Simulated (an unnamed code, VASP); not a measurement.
Two plane-wave programs on AlGa3Sb4

```
CELL_PARAMETERS angstrom
0.00000 -3.08562 -3.13145
3.08241 6.16915 -3.12933
6.16579 -3.08455 3.13036
ATOMIC_POSITIONS crystal
Al 0.75002 0.50007 0.25034
Ga 0.50010 0.00018 0.50035
Ga 0.25029 0.50032 0.74995
Ga 0.99969 0.99965 0.99959
Sb 0.81263 0.62493 0.93721
Sb 0.56203 0.12438 0.18735
Sb 0.31252 0.62509 0.43772
Sb 0.06271 0.12539 0.68748
```

Change from the starting cell: strained cell.

Alike in both runs: functional PBE; k mesh 8 × 6 × 6; occupations gaussian, width 0.1 eV; no spin polarisation.

The unnamed code relaxed the structure, and its values are those at the end. VASP's run is a single point on that final structure, the one shown.

|  | VASP | unnamed code |
| --- | --- | --- |
| version | VASP 6.6.1 | unnamed code |
| potentials or method | VASP PAW PBE potentials, release 64 (Al, Ga_d, Sb) | scalar-relativistic, plane waves, PAW |
| plane-wave cutoff (eV) | 500 | 420 |
| valence electrons in the cell | 62 | 102 |

```tsv
	VASP	unnamed code	unnamed code less VASP
gap on the k mesh at the Fermi level (eV)	none	none	-
pressure (GPa)	0.5	0.4	-0.09
rms of the force components (eV/Å)	0.004	0.000	-0.0033
```

A gap of «none» marks a metal or a gap that the smearing closes. VASP's potentials hold 62 valence electrons a cell and the unnamed code's 102, so a difference there can come from the potentials and not from the codes. The unnamed code's warnings: stress scf threshold loose.

Spin-orbit coupling is off throughout.

How long it took:

|  | unnamed code | VASP |
| --- | --- | --- |
| wall time | 47 s | not given |
| run on | 8 threads | 1 core |
| processor | Intel Xeon Platinum 8259CL (Skylake/Cascade Lake) | Intel Xeon 8259CL |
| launch command | `dft run input.yaml --threads 8 --pin off --max-ram 20480MiB --backend cpu --events-out ev --progress --plain --runs-dir out` | `mpirun -np 1 vasp_std > vasp.out` |

Each run was timed once on a shared host, so it is rough. The unnamed code's time covers its whole relaxation, of 2 steps. The unnamed code was a development build.
